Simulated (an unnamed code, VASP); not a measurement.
One calculation of CO, two programs

```
CELL_PARAMETERS angstrom
3.12092 0.00000 0.00000
0.00000 3.12092 0.00000
0.00000 0.00000 3.76522
ATOMIC_POSITIONS crystal
C 0.00000 0.50000 0.19311
C 0.50000 0.00000 0.80689
O 0.00000 0.00000 0.00000
O 0.50000 0.50000 0.00000
```

Alike in both runs: functional PBE; k mesh 14 × 14 × 12; occupations gaussian, width 0.1 eV; no spin polarisation.

The unnamed code relaxed the structure, and its values are those at the end. VASP's run is a single point on that final structure, the one shown.

```csv
,VASP,unnamed code
version,VASP 6.6.1,unnamed code
potentials or method,"VASP PAW PBE potentials, release 64 (C, O)","scalar-relativistic, plane waves, PAW"
plane-wave cutoff (eV),600,420
valence electrons in the cell,20,20
```

```tsv
	VASP	unnamed code	unnamed code less VASP
gap on the k mesh at the Fermi level (eV)	none	none	-
pressure (GPa)	-0.3	0.0	+0.26
rms of the force components (eV/Å)	0.004	0.001	-0.0035
```

A gap of «none» marks a metal or a gap that the smearing closes.

How long it took:

- unnamed code: 78 s of wall time on 1 thread of an Arm Neoverse V1, started by `dft run input.yaml --threads 1 --pin off --max-ram 2560MiB --backend cpu --events-out ev --progress --plain --runs-dir out`.

Each run was timed once on a shared host, so it is rough. The unnamed code's time covers its whole relaxation, of 8 steps. The unnamed code was a development build.
